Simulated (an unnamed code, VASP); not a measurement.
**One calculation of SrO, two programs**

Contents of POSCAR:

```
SrO
1.0
   -0.0869525121      2.5703365835      2.5703365835
    2.5703365835     -0.0869525121      2.5703365835
    2.5703365835      2.5703365835     -0.0869525121
Sr O
1 1
Direct
    0.0000000000      0.0000000000      0.0000000000
    0.5000000000      0.5000000000      0.5000000000
```

INCAR.step1

```
SYSTEM = SrO
PREC = Accurate
ENCUT = 520
EDIFF = 1E-5
ISMEAR = 0
SIGMA = 0.01
LREAL = .FALSE.
LASPH = .TRUE.
NELM = 80
ALGO = Normal
ISIF = 2
LWAVE = .TRUE.
LCHARG = .FALSE.
NBANDS = 15
GGA = PE
```

File INCAR.step2:

```
SYSTEM = SrO
PREC = Accurate
ENCUT = 520
EDIFF = 1E-6
ISMEAR = 0
SIGMA = 0.01
LREAL = .FALSE.
LASPH = .TRUE.
NELM = 80
ALGO = Normal
ISIF = 2
LWAVE = .FALSE.
LCHARG = .FALSE.
GGA = PE
LHFCALC = .TRUE.
HFSCREEN = 0.2079
PRECFOCK = Normal
NBANDS = 15
ISTART = 1
```

File KPOINTS:

```
Automatic mesh
0
G
  6 6 6
  0 0 0
```

Input for the unnamed code:

```yaml
crystal:
  lattice:
    - [-0.0869525121, 2.5703365835, 2.5703365835]
    - [2.5703365835, -0.0869525121, 2.5703365835]
    - [2.5703365835, 2.5703365835, -0.0869525121]
  atoms:
    - { symbol: Sr, position: [0.0, 0.0, 0.0] }
    - { symbol: O, position: [0.5, 0.5, 0.5] }
kpoints:
  mp_grid: { grid: [6, 6, 6] }
  band_path:
    path:
      - [0.0, 0.0, 0.0]
      - [0.5, 0.0, 0.5]
      - [0.625, 0.25, 0.625]
      - [0.375, 0.375, 0.75]
      - [0.5, 0.5, 0.5]
      - [0.5, 0.25, 0.75]
      - [0.0, 0.5, 0.5]
    npoints: 1
hamiltonian:
  xc: hse06
scf:
  occupations: { method: fixed }
  n_extra_bands: 4
output:
  forces: true
  stress: true
  eigenvalues: true
```

Change from the starting cell: epitaxial_111 strain +3.0%.

Alike in both runs: task single point; functional HSE06; k mesh 6 × 6 × 6; no spin polarisation.

|  | VASP | unnamed code |
| --- | --- | --- |
| version | VASP 6.6.1 | unnamed code |
| potentials or method | VASP PAW PBE potentials, release 64 (Sr_sv, O) | plane waves, PAW |
| plane-wave cutoff (eV) | 520 | 420 |
| occupations | gaussian, width 0.01 eV | fixed |
| valence electrons in the cell | 16 | 16 |

The unnamed code gave:

```
gap on the k mesh at the Fermi level (eV)                     : 4.71
pressure (GPa)                                                : -3.6
traceless stress, the component that is largest in VASP (GPa) : 1.76
```

Question: Estimate VASP's values.

Answer: gap on the k mesh at the Fermi level (eV): 4.66; pressure (GPa): -3.2; traceless stress, the component that is largest in VASP (GPa): 1.76.

The unnamed code's warnings: stress exchange threshold loose, stress scf threshold loose.

Cost of the runs:

- unnamed code: 10 s of wall time on 1 NVIDIA H100 GPU, with 2 threads of an AMD EPYC 7R13 (Zen 3).

Each time is that of a single run on a shared host, so it is rough. A run may also have computed things that aren't shown. The unnamed code was a development build. These times show the scale of the cost.
